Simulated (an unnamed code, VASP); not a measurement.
## One calculation of NaB, two programs

```xyz
2
Lattice="-0.0491 2.7653 2.6301 2.6486 -0.0261 2.6071 2.6306 2.7242 -0.0081" Properties=species:S:1:pos:R:3 pbc="T T T"
Na   -0.0170    2.7570    2.6053
B     2.5944    2.7998    2.5456
```

Alike in both runs: task single point; functional PBE; k mesh 6 × 6 × 6; occupations fermi-dirac, width 0.15 eV; no spin polarisation.

```csv
,VASP,unnamed code
version,VASP 6.6.1,unnamed code
potentials or method,"VASP PAW PBE potentials, release 64 (Na_pv, B), cutoff 520 eV","plane waves, PAW"
valence electrons in the cell,10,12
```

|  | VASP | unnamed code | unnamed code less VASP |
| --- | --- | --- | --- |
| pressure (GPa) | 0.7 | 0.6 | -0.03 |
| traceless stress, the component that is largest in VASP (GPa) | -1.92 | -1.91 | +0.013 |
| rms of the force components (eV/Å) | 0.131 | 0.130 | -0.0006 |

Atom by atom the forces differ by 0.001 eV/Å (rms over components). With one functional, cell and mesh, what is left measures potentials, basis and numerics. VASP's potentials hold 10 valence electrons a cell and the unnamed code's 12, so a difference there can come from the potentials and not from the codes. The unnamed code's warnings: stress scf threshold loose.

Time and hardware:

|  | VASP | unnamed code |
| --- | --- | --- |
| wall time | not given | 3.5 s |
| run on | 1 core | 1 thread |
| processor | AMD EPYC 7R13 | Arm Neoverse V2 |
| launch command | `mpirun -np 1 vasp_std > vasp.out` | not recorded |

Each run was timed once on a shared host, so it is rough. A time includes anything else that the run computed. The unnamed code was a development build. These times show the scale of the cost.
